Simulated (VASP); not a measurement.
Here is a VASP 6.6.1 calculation.

Contents of INCAR:

```
ALGO = Normal ; EDIFF = 1E-6
ENCUT = 600 ; GGA_COMPAT = False
ISIF = 2 ; ISMEAR = 0
LASPH = True ; LCHARG = False
LREAL = False ; LWAVE = False
NBANDS = 76 ; NELM = 120
PREC = Accurate ; SIGMA = 0.1
```

Contents of KPOINTS:

```
k-points
0
Gamma
  4 4 4
```

Contents of POSCAR:

```
MgZn3O4
1.0
    4.8862500000     -2.8210777528      0.0000000000
   -3.2575000000      0.0000000000     -5.1787500000
    3.2575000000      5.6421555057      0.0000000000
Mg Zn O
2 6 8
Direct
    0.3333333300      0.0000000000      0.0000000000
    0.9166666700      0.5000000000      0.1250000000
    0.8333333300      0.0000000000      0.2500000000
    0.3333333300      0.0000000000      0.5000000000
    0.8333333300      0.0000000000      0.7500000000
    0.4166666700      0.5000000000      0.3750000000
    0.9166666700      0.5000000000      0.6250000000
    0.4166666700      0.5000000000      0.8750000000
    0.5833333300      0.5000000000      0.1250000000
    0.0833333300      0.5000000000      0.3750000000
    0.5833333300      0.5000000000      0.6250000000
    0.0833333300      0.5000000000      0.8750000000
    0.6666666700      0.0000000000      0.0000000000
    0.1666666700      0.0000000000      0.2500000000
    0.6666666700      0.0000000000      0.5000000000
    0.1666666700      0.0000000000      0.7500000000
```

Potentials or basis: VASP PAW LDA potentials, release 64 (Mg, Zn, O).

The run is started by

```bash
$ cat potpaw_LDA.64/Mg/POTCAR potpaw_LDA.64/Zn/POTCAR potpaw_LDA.64/O/POTCAR > POTCAR
$ mpirun -np 1 vasp_std > vasp.out
```

Q: Estimate the pressure.

A: -0.4 GPa.

Q: What does it give for the band gap on the k mesh?

A: 1.50 eV.

Stress tensor (GPa, compression positive):
```
 4.34  0.02 -0.08
 0.02  4.30  0.16
-0.08  0.16 -9.86
```

Caveat: the stress differs along the axes, from -10 to 4 GPa.

The LDA single point behind this (16 atoms in its input) needed 30 min on one MPI rank of Intel Xeon 8259CL. The host was shared with other jobs, which can slow a run.
